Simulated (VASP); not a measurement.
A run of VASP 6.6.1 is set up as follows.

INCAR

```
SYSTEM = AlAs
PREC = Accurate ; ENCUT = 500
EDIFF = 1E-6 ; ISMEAR = -1
SIGMA = 0.05 ; LREAL = .FALSE.
LASPH = .TRUE. ; NELM = 120
ALGO = Normal ; ISIF = 2
LWAVE = .FALSE. ; LCHARG = .FALSE.
GGA = PE ; NBANDS = 11
GGA_COMPAT = .FALSE.
```

KPOINTS

```
regular mesh
0
G
  13 13 13
  0 0 0
```

The input POSCAR:

```
AlAs
1.0
    0.0000000000      2.3901106792      2.3901106792
    2.3901106792      0.0000000000      2.3901106792
    2.3901106792      2.3901106792      0.0000000000
Al As
1 1
Direct
    0.0000000000      0.0000000000      0.0000000000
    0.2500000000      0.2500000000      0.2500000000
```

Potentials or basis: VASP PAW PBE potentials, release 64 (Al, As).

Command:

```sh
$ cat potpaw_PBE.64/Al/POTCAR potpaw_PBE.64/As/POTCAR > POTCAR
$ mpirun -np 1 vasp_std > vasp.out
```

(1) What does it give for the pressure?

(2) Predict the band gap on the k mesh.

Answers

(1) 111.6 GPa.

(2) 0.13 eV (least direct gap 3.63 eV).

Caveat: the cell stands under pressure; semilocal functionals underestimate gaps, and a narrow one can read as zero; an odd mesh through Γ misses points on the zone boundary, where band edges can lie.

Cost: the PBE single point behind this (2 atoms in its input) took 50 s (wall time) on one MPI rank of Intel Xeon 8259CL. The host was shared with other jobs, which can slow a run.
